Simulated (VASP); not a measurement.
# Nb (Im-3m) in VASP: single point with PBE

Aim: the single point of Nb with PBE.

All numbers are computed with VASP 6.6.1; they aren't measurements. Logs are shortened: lines on timing, memory, paths and dates and some standing lists are left out, and cuts for length are marked.

## 1. The cell of the first run

The structure is cubic, space group Im-3m (No. 229). Conventional cell: a = 2.649 Å, b = 2.649 Å, c = 2.649 Å, α = 90.00°, β = 90.00°, γ = 90.00°. Within 3.0 Å of Nb (site symmetry m-3m) lie 14 Nb at 2.29 to 2.65 Å.

## 2. Single point, PBE

INCAR

```
PREC = Accurate
ENCUT = 500
EDIFF = 1E-6
ISMEAR = -1
SIGMA = 0.08
LREAL = False
LASPH = True
NELM = 120
ALGO = Normal
ISIF = 2
LWAVE = False
LCHARG = False
GGA = PE
NBANDS = 12
GGA_COMPAT = False
```

KPOINTS

```
regular mesh
0
Gamma
  21 21 21
```

POSCAR

```
Nb
1.0
   -1.3245994943      1.3245994943      1.3245994943
    1.3245994943     -1.3245994943      1.3245994943
    1.3245994943      1.3245994943     -1.3245994943
Nb
1
Direct
    0.0000000000      0.0000000000      0.0000000000
```

Potentials or basis: VASP PAW PBE potentials, release 64 (Nb_sv).

On the command line:

```
$ cat potpaw_PBE.64/Nb_sv/POTCAR > POTCAR
$ mpirun -np 1 vasp_std > vasp.out
```

OUTCAR:

```text
PREC = Accurate
   ENCUT = 500
   EDIFF = 1E-6
   ISMEAR = -1
   LREAL = False
   LASPH = True
   NELM = 120
   ISIF = 2
   GGA = PE

 ion  position               nearest neighbor table
   1  0.000  0.000  0.000-

  LATTYP: Found a body centered cubic cell.
 ALAT       =     2.6491989886

  Lattice vectors:

 A1 = (  -1.3245994943,   1.3245994943,   1.3245994943)
 A2 = (   1.3245994943,  -1.3245994943,   1.3245994943)
 A3 = (   1.3245994943,   1.3245994943,  -1.3245994943)

Analysis of symmetry for initial positions (statically):
=====================================================================
 Subroutine PRICEL returns:
 Original cell was already a primitive cell.

 Routine SETGRP: Setting up the symmetry group for a
 body centered cubic supercell.

 Subroutine GETGRP returns: Found 48 space group operations
 (whereof 48 operations were pure point group operations)
 out of a pool of 48 trial point group operations.

The static configuration has the point symmetry O_h .

Analysis of symmetry for dynamics (positions and initial velocities):
=====================================================================
 Subroutine PRICEL returns:
 Original cell was already a primitive cell.

 Routine SETGRP: Setting up the symmetry group for a
 body centered cubic supercell.

 Subroutine GETGRP returns: Found 48 space group operations
 (whereof 48 operations were pure point group operations)
 out of a pool of 48 trial point group operations.

The dynamic configuration has the point symmetry O_h .

 Subroutine INISYM returns: Found 48 space group operations
 (whereof 48 operations are pure point group operations),
 and found     1 'primitive' translations

----------------------------------------------------------------------------------------

                                     Primitive cell

  volume of cell :       9.2964

  direct lattice vectors                    reciprocal lattice vectors
    -1.324599494  1.324599494  1.324599494     0.000000000  0.377472589  0.377472589
     1.324599494 -1.324599494  1.324599494     0.377472589  0.000000000  0.377472589
     1.324599494  1.324599494 -1.324599494     0.377472589  0.377472589  0.000000000

  length of vectors
     2.294273624  2.294273624  2.294273624     0.533826854  0.533826854  0.533826854

  position of ions in fractional coordinates (direct lattice)
     0.000000000  0.000000000  0.000000000

  ion indices of the primitive-cell ions
   primitive index   ion index
                 1           1

----------------------------------------------------------------------------------------

 KPOINTS: regular mesh

Automatic generation of k-mesh.
 Grid dimensions read from file:
 generate k-points for:   21   21   21

 Generating k-lattice:

  Cartesian coordinates                     Fractional coordinates (reciprocal lattice)
     0.000000000  0.017974885  0.017974885     0.047619048  0.000000000  0.000000000
     0.017974885  0.000000000  0.017974885     0.000000000  0.047619048  0.000000000
     0.017974885  0.017974885  0.000000000     0.000000000  0.000000000  0.047619048

  Length of vectors
     0.025420326  0.025420326  0.025420326

  Shift w.r.t. Gamma in fractional coordinates (k-lattice)
     0.000000000  0.000000000  0.000000000

 Subroutine IBZKPT returns following result:
 ===========================================

 Found    286 irreducible k-points:

 Following reciprocal coordinates:
            Coordinates               Weight
  0.000000  0.000000  0.000000      1.000000
  0.047619  0.000000  0.000000     12.000000
  0.095238  0.000000  0.000000     12.000000
  0.142857  0.000000  0.000000     12.000000
  0.190476  0.000000  0.000000     12.000000
  0.238095  0.000000  0.000000     12.000000
[... 16 lines left out ...]
  0.142857  0.095238  0.000000     48.000000
  0.190476  0.095238  0.000000     48.000000
 [... further k-points ...]
   k-points           NKPTS =    286   k-points in BZ     NKDIM =    286   number of bands    NBANDS=     12
   number of dos      NEDOS =    301   number of ions     NIONS =      1
   total plane-waves  NPLWV =   5832
   dimension x,y,z NGX =    18 NGY =   18 NGZ =   18
   dimension x,y,z NGXF=    36 NGYF=   36 NGZF=   36
   ions per type =               1
   NGX,Y,Z   is equivalent  to a cutoff of  13.04, 13.04, 13.04 a.u.
   NGXF,Y,Z  is equivalent  to a cutoff of  26.09, 26.09, 26.09 a.u.
 SYSTEM =  unknown system
   PREC   = accura    normal or accurate (medium, high low for compatibility)
   ISTART =      0    job   : 0-new  1-cont  2-samecut
   ICHARG =      2    charge: 1-file 2-atom 10-const
   ISPIN  =      1    spin polarized calculation?
   LNONCOLLINEAR =      F non collinear calculations
   LSORBIT =      F    spin-orbit coupling
   LASPH  =      T    aspherical Exc in radial PAW
   ENCUT  =  500.0 eV  36.75 Ry    6.06 a.u.   4.18  4.18  4.18*2*pi/ulx,y,z
   NELM   =    120;   NELMIN=  2; NELMDL= -5     # of ELM steps
   EDIFF  = 0.1E-05   stopping-criterion for ELM
   LREAL  =      F    real-space projection
   EDIFFG = 0.1E-04   stopping-criterion for IOM
   NSW    =      0    number of steps for IOM
   IBRION =     -1    ionic relax: 0-MD 1-quasi-New 2-CG
   NFREE  =      0    steps in history (QN), initial steepest desc. (CG)
   ISIF   =      2    stress and relaxation
   ISYM   =      2    0-nonsym 1-usesym 2-fastsym
   POTIM  = 0.5000    time-step for ionic-motion
   TEBEG  =    0.0;   TEEND  =   0.0 temperature during run
   PSTRESS=    0.0 pullay stress
   NELECT =      13.0000    total number of electrons
   NUPDOWN=      -1.0000    fix difference up-down
   EMIN   =  10.00;   EMAX   =-10.00  energy-range for DOS
   EFERMI =   0.00;   METHOD = LEGACY
   ISMEAR =    -1;   SIGMA  =   0.08  broadening in eV -4-tet -1-fermi 0-gaus
   EFERMI_NEDOS =   21; number of points for ismear=-14 and -15
   IALGO  =     38    algorithm
   IMIX   =      4    mixing-type and parameters
     AMIX     =   0.40;   BMIX     =  1.00
     AMIX_MAG =   1.60;   BMIX_MAG =  1.00
  volume/ion in A,a.u.               =       9.30        62.74
  Fermi-wavevector in a.u.,A,eV,Ry     =   1.830704  3.459528 45.599594  3.351476
  Thomas-Fermi vector in A             =   2.885114
   LORBIT       =      0    0 simple, 1 ext, 2 COOP (PROOUT), +10 PAW based schemes
   GGA     = PE    functional components
   LHFCALC =     F    Hartree Fock is set to
   AEXX    =    0.0000 exact exchange contribution
   IVDW    =     0    specifies the selected vdW correction
   LEPSILON=     F    determine dielectric tensor
   LRPA    =     F    only Hartree local field effects (RPA)
 non-spin polarized calculation
  energy-cutoff  :      500.00
  volume of cell :        9.30
 maximum number of plane-waves:       243
 NGX is ok and might be reduce to    18

 number of electron      12.9999999 magnetization

 Free energy of the ion-electron system (eV)
  ---------------------------------------------------
  ext. energy  EPLUGINS =         0.00000000
  ---------------------------------------------------
  free energy    TOTEN  =        -3.94661359 eV

  energy without entropy =       -3.93600802  energy(sigma->0) =       -3.94131080

 E-fermi :  24.3621     XC(G=0): -16.3530

 val. band max:       24.3587310549   @ k =   0.1905   0.1429   0.0952
 cond. band min:      24.3823853803   @ k =  -0.3333   0.4286   0.2381
 fundamental gap:      0.0236543253
 Fermi energy:        24.3620872752

 k-point     1 :       0.0000    0.0000    0.0000
  band No.  band energies     occupation
      1     -32.7767      2.00000
      2      -3.6544      2.00000
      3      -3.6544      2.00000
      4      -3.6544      2.00000
      5      19.0940      2.00000
      6      22.7431      2.00000
      7      22.7431      2.00000
      8      22.7431      2.00000
      9      28.3965      0.00000
     10      28.3965      0.00000
     11      38.5253      0.00000
     12      38.5253      0.00000

 k-point     2 :       0.0476    0.0000    0.0000
  band No.  band energies     occupation
      1     -32.7311      2.00000
      2      -3.8645      2.00000
      3      -3.7162      2.00000
      4      -3.6601      2.00000
      5      19.3124      2.00000
      6      22.5884      2.00000
      7      22.7215      2.00000
      8      22.9575      2.00000
      9      28.0632      0.00000
     10      28.3649      0.00000
     11      38.7554      0.00000
     12      38.8627      0.00000

 k-point     3 :       0.0952    0.0000    0.0000
  band No.  band energies     occupation
      1     -32.5968      2.00000
      2      -4.4584      2.00000
      3      -3.8925      2.00000
      4      -3.6768      2.00000
      5      19.8361      2.00000
      6      22.1651      2.00000
      7      22.6970      2.00000
      8      23.5899      1.99987
      9      27.4102      0.00000
     10      28.2952      0.00000
     11      39.3981      0.00000
     12      39.8339      0.00000
[... 286 lines left out ...]
 k-point    23 :       0.1429    0.0952    0.0000
  band No.  band energies     occupation
      1     -31.9755      2.00000
      2      -6.7257      2.00000
      3      -4.5360      2.00000
      4      -3.9661      2.00000
      5      20.1223      2.00000
      6      21.1106      2.00000
      7      22.7528      2.00000
      8      26.2711      0.00000
      9      27.4346      0.00000
     10      29.1160      0.00000
     11      41.2427      0.00000
     12      44.4133      0.00000

 k-point    24 :       0.1905    0.0952    0.0000
  band No.  band energies     occupation
      1     -31.6454      2.00000
      2      -7.7357      2.00000
      3      -4.9419      2.00000
      4      -4.0287      2.00000
      5      19.3836      2.00000
      6      20.4310      2.00000
      7      23.9563      1.98754
      8      26.5429      0.00000
      9      29.2829      0.00000
     10      29.6126      0.00000
     11      42.0769      0.00000
     12      45.2979      0.00000

 [... further k-points ...]

------------------------ aborting loop because EDIFF is reached ----------------------------------------

  FORCE on cell =-STRESS in cart. coord.  units (eV):
  Direction    XX          YY          ZZ          XY          YZ          ZX
  --------------------------------------------------------------------------------------
  -------------------------------------------------------------------------------------
  Total       22.7241155     22.7241155     22.7241155     -0.0000000      0.0000000     -0.0000000
  in kB     3916.3709772   3916.3709772   3916.3709772     -0.0000000      0.0000000     -0.0000000
  external PRESSURE =    3916.3709772 kB  Pullay stress =       0.0000000 kB

 VOLUME and BASIS-vectors are now :
 -----------------------------------------------------------------------------
  energy-cutoff  :      500.00
  volume of cell :        9.30
      direct lattice vectors                 reciprocal lattice vectors
    -1.324599494  1.324599494  1.324599494     0.000000000  0.377472589  0.377472589
     1.324599494 -1.324599494  1.324599494     0.377472589  0.000000000  0.377472589
     1.324599494  1.324599494 -1.324599494     0.377472589  0.377472589  0.000000000

 POSITION                                       TOTAL-FORCE (eV/Angst)
 -----------------------------------------------------------------------------------
      0.00000      0.00000      0.00000         0.000000     -0.000000     -0.000000
 -----------------------------------------------------------------------------------
    total drift:                                0.000000      0.000000      0.000000

  FREE ENERGIE OF THE ION-ELECTRON SYSTEM (eV)
  ---------------------------------------------------
  free  energy   TOTEN  =        -3.9466135865 eV

  energy  without entropy=       -3.9360080219  energy(sigma->0) =       -3.94131080
```

Wall time 38 s (1 thread of Intel Xeon 8481C, shared host); peak memory 0.14 GiB.

What came out:

| Item | Value |
| --- | --- |
| Free energy | -3.9466 eV |
| Pressure | 391.6 GPa |
| Band gap on the k mesh | zero (an odd number of electrons rules out a gap without spin polarisation) |

Caveat: the cell stands under pressure.

The gap in the log of VASP goes by the Fermi energy; the results here count the filled bands.